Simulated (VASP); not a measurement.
# O2 in VASP: single point with PBEsol

Aim: the single point of O2 with PBEsol.

Everything below comes from runs of VASP 6.6.1. Logs are shortened: lines on timing, memory, paths and dates and some standing lists are left out, and cuts for length are marked.

**1. The cell of the first run**

The cell holds a molecule in a box, 2 atoms: a = 15.000 Å, b = 15.500 Å, c = 16.000 Å, α = 90.00°, β = 90.00°, γ = 90.00°.

**2. Single point, PBEsol, collinear spin, ferromagnetic start**

INCAR reads:

```
  PREC = Accurate
  ENCUT = 520
  EDIFF = 1E-6
  ISMEAR = 0
  SIGMA = 0.005
  LREAL = F
  LASPH = T
  NELM = 200
  ALGO = Normal
  ISIF = 2
  LWAVE = F
  LCHARG = T
  ISPIN = 2
  MAGMOM = 1 1
  LORBIT = 11
  GGA = PS
  LELF = T
  LVHAR = T
  ISYM = 0
  NBANDS = 17
  GGA_COMPAT = F
  NELMDL = -8
```

KPOINTS reads:

```
Automatic mesh
0
Gamma
  1 1 1
```

POSCAR reads:

```
O
1.0
   15.0000000000      0.0000000000      0.0000000000
    0.0000000000     15.5000000000      0.0000000000
    0.0000000000      0.0000000000     16.0000000000
O
2
Direct
    0.4656795740      0.4990147929      0.4801492410
    0.5343204260      0.5009852071      0.5198507590
```

Potentials or basis: VASP PAW PBE potentials, release 64 (O).

Command:

```sh
> cat potpaw_PBE.64/O/POTCAR > POTCAR
> mpirun -np 1 vasp_gam > vasp.out
```

OUTCAR:

```text
PREC = Accurate
   ENCUT = 520
   EDIFF = 1E-6
   ISMEAR = 0
   LREAL = F
   LASPH = T
   NELM = 200
   ISIF = 2
   ISPIN = 2
   LORBIT = 11
   GGA = PS
   ISYM = 0
   NELMDL = -8

 ion  position               nearest neighbor table
   1  0.466  0.499  0.480-   2 1.21
   2  0.534  0.501  0.520-   1 1.21

IMPORTANT INFORMATION: All symmetrisations will be switched off!
NOSYMM: (Re-)initialisation of all symmetry stuff for point group C_1.

----------------------------------------------------------------------------------------

                                     Primitive cell

  volume of cell :    3720.0000

  direct lattice vectors                    reciprocal lattice vectors
    15.000000000  0.000000000  0.000000000     0.066666667  0.000000000  0.000000000
     0.000000000 15.500000000  0.000000000     0.000000000  0.064516129  0.000000000
     0.000000000  0.000000000 16.000000000     0.000000000  0.000000000  0.062500000

  length of vectors
    15.000000000 15.500000000 16.000000000     0.066666667  0.064516129  0.062500000

  position of ions in fractional coordinates (direct lattice)
     0.465679574  0.499014793  0.480149241
     0.534320426  0.500985207  0.519850759

  ion indices of the primitive-cell ions
   primitive index   ion index
                 1           1
                 2           2

----------------------------------------------------------------------------------------

 KPOINTS: Automatic mesh

Automatic generation of k-mesh.
 Grid dimensions read from file:
 generate k-points for:    1    1    1

 Generating k-lattice:

  Cartesian coordinates                     Fractional coordinates (reciprocal lattice)
     0.066666667  0.000000000  0.000000000     1.000000000  0.000000000  0.000000000
     0.000000000  0.064516129  0.000000000     0.000000000  1.000000000  0.000000000
     0.000000000  0.000000000  0.062500000     0.000000000  0.000000000  1.000000000

  Length of vectors
     0.066666667  0.064516129  0.062500000

  Shift w.r.t. Gamma in fractional coordinates (k-lattice)
     0.000000000  0.000000000  0.000000000

 Subroutine IBZKPT returns following result:
 ===========================================

 Found      1 irreducible k-points:

 Following reciprocal coordinates:
            Coordinates               Weight
  0.000000  0.000000  0.000000      1.000000
   k-points           NKPTS =      1   k-points in BZ     NKDIM =      1   number of bands    NBANDS=     17
   number of dos      NEDOS =    301   number of ions     NIONS =      2
   total plane-waves  NPLWV = ******
   dimension x,y,z NGX =   112 NGY =  120 NGZ =  120
   dimension x,y,z NGXF=   224 NGYF=  240 NGZF=  240
   ions per type =               2
   NGX,Y,Z   is equivalent  to a cutoff of  12.41, 12.87, 12.47 a.u.
   NGXF,Y,Z  is equivalent  to a cutoff of  24.83, 25.74, 24.94 a.u.
 SYSTEM =  unknown system
   PREC   = accura    normal or accurate (medium, high low for compatibility)
   ISTART =      0    job   : 0-new  1-cont  2-samecut
   ICHARG =      2    charge: 1-file 2-atom 10-const
   ISPIN  =      2    spin polarized calculation?
   LNONCOLLINEAR =      F non collinear calculations
   LSORBIT =      F    spin-orbit coupling
   LASPH  =      T    aspherical Exc in radial PAW
   ENCUT  =  520.0 eV  38.22 Ry    6.18 a.u.  27.89 28.82 29.75*2*pi/ulx,y,z
   NELM   =    200;   NELMIN=  2; NELMDL= -8     # of ELM steps
   EDIFF  = 0.1E-05   stopping-criterion for ELM
   LREAL  =      F    real-space projection
   EDIFFG = 0.1E-04   stopping-criterion for IOM
   NSW    =      0    number of steps for IOM
   IBRION =     -1    ionic relax: 0-MD 1-quasi-New 2-CG
   NFREE  =      0    steps in history (QN), initial steepest desc. (CG)
   ISIF   =      2    stress and relaxation
   ISYM   =      0    0-nonsym 1-usesym 2-fastsym
   POTIM  = 0.5000    time-step for ionic-motion
   TEBEG  =    0.0;   TEEND  =   0.0 temperature during run
   PSTRESS=    0.0 pullay stress
   NELECT =      12.0000    total number of electrons
   NUPDOWN=      -1.0000    fix difference up-down
   EMIN   =  10.00;   EMAX   =-10.00  energy-range for DOS
   EFERMI =   0.00;   METHOD = LEGACY
   ISMEAR =     0;   SIGMA  =   0.01  broadening in eV -4-tet -1-fermi 0-gaus
   EFERMI_NEDOS =   21; number of points for ismear=-14 and -15
   IALGO  =     38    algorithm
   IMIX   =      4    mixing-type and parameters
     AMIX     =   0.40;   BMIX     =  1.00
     AMIX_MAG =   1.60;   BMIX_MAG =  1.00
  volume/ion in A,a.u.               =    1860.00     12551.90
  Fermi-wavevector in a.u.,A,eV,Ry     =   0.241892  0.457109  0.796098  0.058512
  Thomas-Fermi vector in A             =   1.048732
   LORBIT       =     11    0 simple, 1 ext, 2 COOP (PROOUT), +10 PAW based schemes
   GGA     = PS    functional components
   LHFCALC =     F    Hartree Fock is set to
   AEXX    =    0.0000 exact exchange contribution
   IVDW    =     0    specifies the selected vdW correction
   LEPSILON=     F    determine dielectric tensor
   LRPA    =     F    only Hartree local field effects (RPA)
 spin polarized calculation
 Gauss-broadening in eV      SIGMA  =   0.01
  energy-cutoff  :      520.00
  volume of cell :     3720.00
 maximum number of plane-waves:     50071
 NGX is ok and might be reduce to   112

 number of electron      12.0000002 magnetization       2.0000001

 Free energy of the ion-electron system (eV)
  ---------------------------------------------------
  ext. energy  EPLUGINS =         0.00000000
  ---------------------------------------------------
  free energy    TOTEN  =       -10.26652391 eV

  energy without entropy =      -10.26652391  energy(sigma->0) =      -10.26652391

 E-fermi :  -6.6705     XC(G=0):  -0.1640

 val. band max:       -6.7561959468   @ k =   0.0000   0.0000   0.0000
 cond. band min:      -4.4928727820   @ k =   0.0000   0.0000   0.0000
 fundamental gap:      2.2633231649
 Fermi energy:        -6.6705235048

 spin component 1

 k-point     1 :       0.0000    0.0000    0.0000
  band No.  band energies     occupation
      1     -32.9905      1.00000
      2     -20.3405      1.00000
      3     -13.5055      1.00000
      4     -13.5055      1.00000
      5     -13.4924      1.00000
      6      -6.7562      1.00000
[... 9 lines left out ...]
     16       1.0297      0.00000
     17       1.0556      0.00000
 Fermi energy:        -6.6705235048

 spin component 2

 k-point     1 :       0.0000    0.0000    0.0000
  band No.  band energies     occupation
      1     -31.7424      1.00000
      2     -18.5601      1.00000
      3     -12.4618      1.00000
      4     -11.6685      1.00000
      5     -11.6685      1.00000
      6      -4.4929      0.00000
[... 9 lines left out ...]
     16       1.0831      0.00000
     17       1.0917      0.00000

------------------------ aborting loop because EDIFF is reached ----------------------------------------

  FORCE on cell =-STRESS in cart. coord.  units (eV):
  Direction    XX          YY          ZZ          XY          YZ          ZX
  --------------------------------------------------------------------------------------
  -------------------------------------------------------------------------------------
  Total        1.1188053     -0.0730656      0.3800500      0.0355824      0.0221152      0.7357868
  in kB        0.4818614     -0.0314688      0.1636848      0.0153251      0.0095248      0.3168981
  external PRESSURE =       0.2046925 kB  Pullay stress =       0.0000000 kB

 VOLUME and BASIS-vectors are now :
 -----------------------------------------------------------------------------
  energy-cutoff  :      520.00
  volume of cell :     3720.00
      direct lattice vectors                 reciprocal lattice vectors
    15.000000000  0.000000000  0.000000000     0.066666667  0.000000000  0.000000000
     0.000000000 15.500000000  0.000000000     0.000000000  0.064516129  0.000000000
     0.000000000  0.000000000 16.000000000     0.000000000  0.000000000  0.062500000

 POSITION                                       TOTAL-FORCE (eV/Angst)
 -----------------------------------------------------------------------------------
      6.98519      7.73473      7.68239        -1.161637     -0.034046     -0.716311
      8.01481      7.76527      8.31761         1.161637      0.034046      0.716311
 -----------------------------------------------------------------------------------
    total drift:                                0.000008      0.000000      0.000005

  FREE ENERGIE OF THE ION-ELECTRON SYSTEM (eV)
  ---------------------------------------------------
  free  energy   TOTEN  =       -10.2665239128 eV

  energy  without entropy=      -10.2665239128  energy(sigma->0) =      -10.26652391

 total charge

# of ion       s       p       d       tot
------------------------------------------
    1        1.609   3.307   0.000   4.916
    2        1.609   3.307   0.000   4.916
--------------------------------------------------
tot          3.218   6.615   0.000   9.833

 magnetization (x)

# of ion       s       p       d       tot
------------------------------------------
    1        0.009   0.797   0.000   0.806
    2        0.009   0.797   0.000   0.806
--------------------------------------------------
tot          0.018   1.594   0.000   1.612
```

Wall time 13 min (1 thread of Intel Xeon Platinum 8488C (Sapphire Rapids), shared host); peak memory 3.3 GiB.

What came out:

```yaml
Free_energy: -10.2665 eV
Largest_force: 1.365 eV/Å
Gap_between_the_frontier_levels: 2.26 eV
Net_moment: 2.00 μB per cell
Site_moments: O +0.81 μB
Valence_electrons_inside_the_program's_atomic_spheres: O 4.92
```

Forces on the atoms (eV/Å):
```
O   -1.162 -0.034 -0.716
O    1.162  0.034  0.716
```

Levels at points of the mesh, in eV from the valence-band top:
Spin up:
```tsv
k point	band 5	band 6	band 7	band 8	band 9	band 10
(0.00, 0.00, 0.00)	-6.74	0.00	0.00	6.59	7.07	7.20
```
Spin down:
```
           k point  band 2  band 3  band 4  band 5  band 6  band 7  band 8  band 9
(0.00, 0.00, 0.00)  -11.80   -5.71   -4.91   -4.91    2.26    2.26    6.66    7.14
```

Caveat: the standard files for N, O and F lose accuracy on very short bonds; the PAW data sets were made with another functional, which shifts forces and pressure a little.
